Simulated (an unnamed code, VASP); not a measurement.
One calculation of Sr, two programs

File INCAR:

```
SYSTEM = Sr
PREC = Accurate
ENCUT = 520
EDIFF = 1E-7
ISMEAR = -1
SIGMA = 0.08
LREAL = .FALSE.
LASPH = .TRUE.
NELM = 100
ALGO = Normal
ISIF = 2
LWAVE = .FALSE.
LCHARG = .FALSE.
GGA = CA
NBANDS = 17
```

Contents of KPOINTS:

```
Automatic mesh
0
G
  10 10 5
  0 0 0
```

File POSCAR:

```
Sr
1.0
    4.3531002229      0.0000000000      0.0000000000
   -2.1765501115      3.7698953782      0.0000000000
    0.0000000000      0.0000000000      7.0500000000
Sr
2
Direct
    0.3333333333      0.6666666667      0.2500000000
    0.6666666667      0.3333333333      0.7500000000
```

Input for the unnamed code:

```yaml
crystal:
  lattice:
    - [4.3531002229, 0.0, 0.0]
    - [-2.1765501115, 3.7698953782, 0.0]
    - [0.0, 0.0, 7.05]
  atoms:
    - { symbol: Sr, position: [0.3333333333, 0.6666666667, 0.25] }
    - { symbol: Sr, position: [0.6666666667, 0.3333333333, 0.75] }
kpoints:
  mp_grid: { grid: [10, 10, 5] }
  band_path:
    path:
      - [0.0, 0.0, 0.0]
      - [0.5, 0.0, 0.0]
      - [0.3333333333, 0.3333333333, 0.0]
      - [0.0, 0.0, 0.0]
      - [0.0, 0.0, 0.5]
      - [0.5, 0.0, 0.5]
      - [0.3333333333, 0.3333333333, 0.5]
      - [0.0, 0.0, 0.5]
      - [0.5, 0.0, 0.5]
    npoints: 5
scf:
  occupations: { method: fermi_dirac, width: 0.08 }
hamiltonian:
  xc: lda
  pseudopotentials: { kind: all_electron, lapw: { basis_error: 0.001 } }
output:
  forces: true
  stress: true
  eigenvalues: true
```

Change from the starting cell: equal xx and yy strain of +1 %.

Alike in both runs: task single point; functional LDA; k mesh 10 × 10 × 5; occupations fermi-dirac, width 0.08 eV; no spin polarisation.

|  | VASP | unnamed code |
| --- | --- | --- |
| version | VASP 6.6.1 | unnamed code |
| potentials or method | VASP PAW LDA potentials, release 64 (Sr_sv), cutoff 520 eV | all-electron LAPW, scalar-relativistic |

|  | VASP | unnamed code | unnamed code less VASP |
| --- | --- | --- | --- |
| pressure (GPa) | -1.7 | -1.7 | +0.01 |
| traceless stress, the component that is largest in VASP (GPa) | 0.13 | 0.13 | +0.002 |

LDA's correlation is that of Perdew and Zunger in VASP and of Perdew and Wang (1992) in the unnamed code. The unnamed code ran all-electron here, and VASP with PAW potentials.

Time and hardware:

|  | unnamed code | VASP |
| --- | --- | --- |
| wall time | 5.1 s | not given |
| run on | 1 thread | 1 core |
| processor | Arm Neoverse V2 | Intel Xeon 8481C |
| launch command | `dft run input.yaml --threads 1 --pin off --max-ram 3072MiB --backend cpu --events-out ev --progress --plain --runs-dir out` | `mpirun -np 1 vasp_std > vasp.out` |

Each run was timed once on a shared host, so it is rough. A run may also have computed things that aren't shown. The unnamed code was a development build.
